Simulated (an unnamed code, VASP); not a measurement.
Two plane-wave programs on SiSO

File POSCAR:

```
SiSO
1.0
    2.9344772862      0.0000000000      0.0000000000
   -1.4672386431      2.5413318767      0.0000000000
    0.0000000000      0.0000000000     28.7492293624
Si O S
1 1 1
Direct
    0.3333333333      0.6666666667      0.3184609592
    0.6666666667      0.3333333333      0.3537518450
    0.6666666667      0.3333333333      0.2669428045
```

INCAR.step1

```
SYSTEM = SiSO
ALGO = Normal
DIPOL = 0.5 0.5 0.313
EDIFF = 1E-4
ENCUT = 520
GGA = PE
IDIPOL = 3
ISMEAR = -1
LASPH = .True.
LCHARG = .False.
LDIPOL = .True.
LREAL = .False.
LWAVE = .True.
NBANDS = 15
NELM = 60
PREC = Accurate
SIGMA = 0.02
```

INCAR.step2

```
SYSTEM = SiSO
ALGO = Normal
DIPOL = 0.5 0.5 0.313
EDIFF = 1E-6
ENCUT = 520
IDIPOL = 3
ISIF = 2
ISMEAR = -1
ISTART = 1
LASPH = .True.
LCHARG = .False.
LDIPOL = .True.
LMIXTAU = .True.
LREAL = .False.
LWAVE = .False.
METAGGA = R2SCAN
NBANDS = 15
NELM = 60
PREC = Accurate
SIGMA = 0.02
```

KPOINTS

```
k-points
0
Gamma
  12 12 1
  0 0 0
```

Input for the unnamed code:

```yaml
crystal:
  lattice:
    - [2.9344772862, 0.0, 0.0]
    - [-1.4672386431, 2.5413318767, 0.0]
    - [0.0, 0.0, 28.7492293624]
  atoms:
    - { symbol: Si, position: [0.3333333333, 0.6666666667, 0.3184609592] }
    - { symbol: O, position: [0.6666666667, 0.3333333333, 0.353751845] }
    - { symbol: S, position: [0.6666666667, 0.3333333333, 0.2669428045] }
  periodic: [true, true, false]
kpoints:
  mp_grid: { grid: [12, 12, 1] }
  band_path:
    path: [[0.0, 0.0, 0.0], [0.5, 0.0, 0.0], [0.3333333333, 0.3333333333, 0.0]]
    npoints: 1
hamiltonian:
  xc: r2scan
scf:
  occupations: { method: fermi_dirac, width: 0.02 }
  n_extra_bands: 4
output:
  forces: true
  stress: true
  eigenvalues: true
```

Alike in both runs: task single point; functional r2SCAN; k mesh 12 × 12 × 1; occupations fermi-dirac, width 0.02 eV; no spin polarisation.

|  | VASP | unnamed code |
| --- | --- | --- |
| version | VASP 6.6.1 | unnamed code |
| potentials or method | VASP PAW PBE potentials, release 64 (Si, O, S) | plane waves, PAW |
| plane-wave cutoff (eV) | 520 | 500 |
| valence electrons in the cell | 16 | 16 |

The unnamed code gave:

* rms of the force components (eV/Å): 0.001

Problem. Estimate VASP's values.

Solution. rms of the force components (eV/Å): 0.027.

VASP's potentials were made for PBE, not for r2SCAN. Atom by atom the forces differ by 0.027 eV/Å (rms over components).

Cost of the runs:

|  | unnamed code | VASP |
| --- | --- | --- |
| wall time | 6.5 s | not given |
| run on | 4 threads | 1 core |
| processor | Arm Neoverse V1 | Intel Xeon 6975P-C (Granite Rapids) |
| launch command | `dft run input.yaml --threads 4 --pin off --max-ram 5529MiB --backend cpu --events-out ev --progress --plain --runs-dir out` | `mpirun -np 1 vasp_std > vasp.out` |

Each run was timed once on a host shared with other jobs, which can slow it. A run may also have computed things that aren't shown. The unnamed code was a development build.
